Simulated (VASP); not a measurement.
Write the native input for VASP 6.6.1 that does the following.

```
Task                   : single point
Functional             : BLYP
Potentials or basis    : VASP PAW PBE potentials, release 64 (Co)
Cutoff                 : 520 eV
k mesh                 : 16 × 16 × 16
Occupations            : fermi-dirac, width 0.1 eV
Spin                   : no spin polarisation
Dipole correction      : no
Further INCAR settings : ALGO = Normal; EDIFF = 1e-06; NBANDS = 10
```

The structure of Co lies in POSCAR:

```
Co
1.0
   -1.4037292630      1.4037292630      1.4037292630
    1.4037292630     -1.4037292630      1.4037292630
    1.4037292630      1.4037292630     -1.4037292630
Co
1
Direct
    0.0000000000      0.0000000000      0.0000000000
```

The input as run:

INCAR

```
  PREC = Accurate
  ENCUT = 520
  EDIFF = 1E-6
  ISMEAR = -1
  SIGMA = 0.1
  LREAL = F
  LASPH = T
  NELM = 80
  ALGO = Normal
  ISIF = 2
  LWAVE = F
  LCHARG = F
  GGA = B5
  ALDAX = 1.0
  AGGAX = 1.0
  AGGAC = 1.0
  ALDAC = 0.0
  NBANDS = 10
```

KPOINTS

```
regular mesh
0
Gamma
  16 16 16
```

Potentials or basis: VASP PAW PBE potentials, release 64 (Co).

Command:

```bash
$ cat potpaw_PBE.64/Co/POTCAR > POTCAR
$ mpirun -np 1 vasp_std > vasp.out
```

Results of the run:

```
Pressure : -0.2 GPa
```

Caveat: the PAW data sets were made with another functional, which shifts forces and pressure a little; the run has no spin polarisation.

Wall time 9.3 s on 1 thread of Intel Xeon 6975P-C, on a shared host, peak memory 0.13 GiB.
